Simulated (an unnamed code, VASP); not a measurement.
**One calculation of La5N, two programs**

```
CELL_PARAMETERS angstrom
5.21303 0.00000 0.00000
-2.60651 4.51462 0.00000
0.00000 0.00000 8.17398
ATOMIC_POSITIONS crystal
La 0.33333 0.66667 0.80414
La 0.33333 0.66667 0.19586
La 0.66667 0.33333 0.19586
La 0.66667 0.33333 0.80414
La 0.00000 0.00000 0.50000
N 0.00000 0.00000 0.00000
```

Alike in both runs: task relaxation of cell and atoms; functional PBE; k mesh 6 × 6 × 2; occupations gaussian, width 0.1 eV; no spin polarisation.

|  | VASP | unnamed code |
| --- | --- | --- |
| version | VASP 6.6.1 | unnamed code |
| potentials or method | VASP PAW PBE potentials, release 64 (La, N), cutoff 600 eV | scalar-relativistic, plane waves, PAW |
| valence electrons in the cell | 60 | 60 |

```csv
,VASP,unnamed code,unnamed code less VASP
"gap on the k mesh at the Fermi level, each at its own relaxed structure (eV)",none,none,-
relaxed volume (Å³/atom),26.75,26.81,+0.055
relaxed length of the cell vector where the two differ most in proportion (Å),6.649,6.630,-0.0189
```

A gap of «none» marks a metal or a gap that the smearing closes.

The k mesh is coarse, so the values compare programs but aren't converged. Spin-orbit coupling is off throughout. Noted on VASP's run: the volume moved by over 15 %.

Run times:

|  | VASP | unnamed code |
| --- | --- | --- |
| wall time | not given | 74 s |
| run on | 1 core | 1 thread |
| processor | Intel Xeon Platinum 8488C (Sapphire Rapids) | Arm Neoverse V1 |
| launch command | `mpirun -np 1 vasp_std > vasp.out` | `dft run input.yaml --threads 1 --pin off --max-ram 2560MiB --backend cpu --events-out ev --progress --plain --runs-dir out` |

Each time is that of a single run on a host shared with other jobs, which can slow it. The unnamed code's time covers its whole relaxation, of 9 steps. The unnamed code was a development build.
